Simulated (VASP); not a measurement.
Here is a VASP 6.6.1 calculation.

INCAR

```
  ALGO = Normal
  EDIFF = 1E-6
  EDIFFG = -0.025
  ENCUT = 520
  GGA = PE
  IBRION = 2
  ISIF = 2
  ISMEAR = 0
  KPAR = 2
  LASPH = True
  LCHARG = False
  LREAL = Auto
  LWAVE = False
  NELM = 60
  NSW = 65
  PREC = Accurate
  SIGMA = 0.01
```

The input KPOINTS:

```
Automatic mesh
0
Gamma
  2 2 2
  0.5 0.5 0.5
```

The input POSCAR:

```
Ba17O16
1.0
    5.5739975724      5.5739975724      5.5739975724
   -5.5739975724      5.5739975724     -5.5739975724
   -5.5739975724     -5.5739975724      5.5739975724
Ba O
17 16
Direct
    0.5000000000      0.7500000000      0.7500000000
    0.5000000000      0.5000000000      0.0000000000
    0.7500000000      0.5000000000      0.7500000000
    0.5000000000      0.2500000000      0.2500000000
    0.7500000000      0.2500000000      0.0000000000
    0.0000000000      0.2500000000      0.7500000000
    0.5000000000      0.0000000000      0.5000000000
    0.7500000000      0.0000000000      0.2500000000
    0.0000000000      0.0000000000      0.0000000000
    0.2500000000      0.0000000000      0.7500000000
    0.7500000000      0.7500000000      0.5000000000
    0.0000000000      0.7500000000      0.2500000000
    0.2500000000      0.7500000000      0.0000000000
    0.0000000000      0.5000000000      0.5000000000
    0.2500000000      0.5000000000      0.2500000000
    0.2500000000      0.2500000000      0.5000000000
    0.2500000000      0.0000000000      0.0000000000
    0.5000000000      0.0000000000      0.0000000000
    0.5000000000      0.7500000000      0.2500000000
    0.7500000000      0.7500000000      0.0000000000
    0.5000000000      0.5000000000      0.5000000000
    0.7500000000      0.5000000000      0.2500000000
    0.0000000000      0.5000000000      0.0000000000
    0.5000000000      0.2500000000      0.7500000000
    0.7500000000      0.2500000000      0.5000000000
    0.0000000000      0.2500000000      0.2500000000
    0.2500000000      0.2500000000      0.0000000000
    0.7500000000      0.0000000000      0.7500000000
    0.0000000000      0.0000000000      0.5000000000
    0.2500000000      0.0000000000      0.2500000000
    0.0000000000      0.7500000000      0.7500000000
    0.2500000000      0.7500000000      0.5000000000
    0.2500000000      0.5000000000      0.7500000000
```

Potentials or basis: VASP PAW PBE potentials, release 64 (Ba_sv, O).

Launch:

```bash
$ cat potpaw_PBE.64/Ba_sv/POTCAR potpaw_PBE.64/O/POTCAR > POTCAR
$ mpirun -np 4 vasp_std > vasp.out
```

**Question.** What does it give for the energy gained by relaxing?

**Answer.** 399.9 meV/atom.

**Question.** What does it give for the band gap on the k mesh?

**Answer.** Zero (bands 133 and 134 overlap by 0.57 eV).

The path:
| step | energy change (eV) | largest force (eV/Å) | pressure (GPa) |
| --- | --- | --- | --- |
| 1 | 0.0000 | 14.4908 | 12.17 |
| 2 | -11.8572 | 1.6671 | 6.56 |
| 3 | -12.3176 | 0.6561 | 6.07 |
| 4 | -12.3436 | 0.7035 | 6.13 |
| 5 | -12.7208 | 0.4707 | 5.85 |
| 6 | -13.0184 | 0.4279 | 5.60 |
| 7 | -13.0356 | 0.5149 | 5.56 |
| 8 | -13.1197 | 0.2010 | 5.52 |
| 9 | -13.1497 | 0.1170 | 5.50 |
| 10 | -13.1671 | 0.0902 | 5.47 |
| 11 | -13.1862 | 0.0643 | 5.39 |
| 12 | -13.1870 | 0.0665 | 5.37 |
| 13 | -13.1937 | 0.0406 | 5.39 |
| 14 | -13.1942 | 0.0591 | 5.39 |
| 15 | -13.1954 | 0.0130 | 5.37 |

Caveat: the k points lie up to 0.40 Å⁻¹ apart, too coarse for converged energies and pressures of a metal; the cell differs from its parent crystal (with an interstitial atom); spin-orbit coupling is left out, which moves the levels of the heavy elements.

Cost: the PBE relaxation behind this (33 atoms in its input) took 25 min (wall time) on 4 MPI ranks of Intel Xeon Platinum 8259CL (Skylake/Cascade Lake). The host was shared with other jobs, which can slow a run.
